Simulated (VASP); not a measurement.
Wanted: the native input for a VASP 6.6.1 run.

| Property | Result |
| --- | --- |
| Task | single point |
| Functional | r2SCANh |
| Potentials or basis | VASP PAW PBE potentials, release 64 (Se, Zn) |
| Cutoff | 520 eV |
| k mesh | 4 × 4 × 4 |
| Occupations | fermi-dirac, width 0.05 eV |
| Spin | no spin polarisation |
| Dipole correction | no |
| Grid for exact exchange (PRECFOCK) | Normal |
| Further INCAR settings | ALGO = Normal; EDIFF = 1e-06; NBANDS = 16 |
| Share of exact exchange | 0.1 |

The system is ZnSe.

```
Se Zn
1.0
     0.00000    2.83380    2.83380
     2.83380    0.00000    2.83380
     2.83380    2.83380    0.00000
Se Zn
1 1
Direct
  0.75000 0.75000 0.75000
  0.00000 0.00000 0.00000
```

One way to write it, as run:

POSCAR

```
ZnSe
1.0
    0.0000000000      2.8338000000      2.8338000000
    2.8338000000      0.0000000000      2.8338000000
    2.8338000000      2.8338000000      0.0000000000
Se Zn
1 1
Direct
    0.7500000000      0.7500000000      0.7500000000
    0.0000000000      0.0000000000      0.0000000000
```

INCAR.step1

```
ALGO = Normal ; EDIFF = 1E-5
ENCUT = 520 ; GGA = PE
ISIF = 2 ; ISMEAR = -1
LASPH = T ; LREAL = F
LWAVE = T ; NBANDS = 16
NELM = 100 ; PREC = Accurate
SIGMA = 0.05
```

INCAR.step2

```
AEXX = 0.1 ; ALGO = Normal
EDIFF = 1E-6 ; ENCUT = 520
ISIF = 2 ; ISMEAR = -1
ISTART = 1 ; LASPH = T
LCHARG = T ; LELF = T
LHFCALC = T ; LMIXTAU = T
LREAL = F ; LVHAR = T
LWAVE = F ; METAGGA = R2SCAN
NBANDS = 16 ; NELM = 100
PREC = Accurate ; PRECFOCK = Normal
SIGMA = 0.05
```

KPOINTS

```
k-points
0
Gamma
  4 4 4
```

Potentials or basis: VASP PAW PBE potentials, release 64 (Se, Zn).

Launch:

```bash
$ cat potpaw_PBE.64/Se/POTCAR potpaw_PBE.64/Zn/POTCAR > POTCAR
$ cp INCAR.step1 INCAR
$ mpirun -np 1 vasp_std > vasp.out
$ cp INCAR.step2 INCAR
$ mpirun -np 1 vasp_std > vasp.out
```

It gave:

| Property | Result |
| --- | --- |
| Pressure | 0.2 GPa |
| Band gap on the k mesh | 2.51 eV |

Caveat: the k points lie up to 0.48 Å⁻¹ apart; the PAW data sets were made with another functional, which shifts forces and pressure a little.

Run time: 5.3 min on 1 thread of Intel(R) Xeon(R) Platinum 8488C (Sapphire Rapids), on a shared host, peak memory 0.18 GiB.
